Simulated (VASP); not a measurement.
Set up this calculation in VASP 6.6.1, as the native input.

```
Task                   : single point
Functional             : PBEsol
Potentials or basis    : VASP PAW PBE potentials, release 64 (Cd, Hg, Te)
Cutoff                 : 400 eV
k mesh                 : 6 × 6 × 1
Occupations            : fermi-dirac, width 0.05 eV
Spin                   : no spin polarisation
Dipole correction      : no
Further INCAR settings : ALGO = Normal; EDIFF = 1e-06; NBANDS = 126
```

The structure of CdHgTe2 (an interface model) lies in POSCAR:

```
CdHgTe2
1.0
    3.2446380000     -3.2446380000      0.0000000000
    0.0000000000      3.2446380000     -3.2446380000
   26.0303610000     26.0303610000     26.0303610000
Cd Hg Te
6 6 12
Direct
    0.0000000000      0.0000000000      0.0000000000
    0.0000000000      0.0000000000      0.2492960000
    0.3333330000      0.6666670000      0.0830990000
    0.3333330000      0.6666670000      0.3323950000
    0.6666670000      0.3333330000      0.1661980000
    0.6666670000      0.3333330000      0.4154940000
    0.0000000000      0.0000000000      0.4985930000
    0.0000000000      0.0000000000      0.7492960000
    0.3333330000      0.6666670000      0.5821610000
    0.3333330000      0.6666670000      0.8328640000
    0.6666670000      0.3333330000      0.6657290000
    0.6666670000      0.3333330000      0.9164320000
    0.0000000000      0.0000000000      0.0623240000
    0.0000000000      0.0000000000      0.3116210000
    0.0000000000      0.0000000000      0.5612690000
    0.0000000000      0.0000000000      0.8119720000
    0.3333330000      0.6666670000      0.1454230000
    0.3333330000      0.6666670000      0.3947190000
    0.3333330000      0.6666670000      0.6448370000
    0.3333330000      0.6666670000      0.8955400000
    0.6666670000      0.3333330000      0.2285220000
    0.6666670000      0.3333330000      0.4778180000
    0.6666670000      0.3333330000      0.7284040000
    0.6666670000      0.3333330000      0.9791080000
```

The input as run:

INCAR

```
SYSTEM = CdHgTe2
PREC     = Accurate       ! precision mode
ENCUT    = 400            ! plane-wave cutoff, eV
EDIFF    = 1E-6           ! SCF threshold, eV
ISMEAR   = -1             ! smearing method
SIGMA    = 0.05           ! smearing width, eV
LREAL    = .FALSE.        ! projectors in reciprocal space
LASPH    = .TRUE.         ! aspherical terms in the spheres
NELM     = 120            ! most SCF steps
ALGO     = Normal         ! electronic algorithm
ISIF     = 2              ! what is computed and relaxed
LWAVE    = .FALSE.        ! write WAVECAR
LCHARG   = .FALSE.        ! write CHGCAR
GGA      = PS             ! functional
NBANDS   = 126            ! bands
GGA_COMPAT= .FALSE.
```

KPOINTS

```
regular mesh
0
G
  6 6 1
  0 0 0
```

Potentials or basis: VASP PAW PBE potentials, release 64 (Cd, Hg, Te).

The run is started by

```sh
$ cat potpaw_PBE.64/Cd/POTCAR potpaw_PBE.64/Hg/POTCAR potpaw_PBE.64/Te/POTCAR > POTCAR
$ mpirun -np 1 vasp_std > vasp.out
```

It gave:

```yaml
Pressure: 0.1 GPa
Largest_force: 0.067 eV/Å
Band_gap_on_the_k_mesh: zero (filled and empty bands touch)
```

Caveat: the PAW data sets were made with another functional, which shifts forces and pressure a little; spin-orbit coupling is left out, which moves the levels of the heavy elements.

Wall time 20 min on 1 thread of Intel Xeon 8259CL (shared host), peak memory 0.77 GiB.
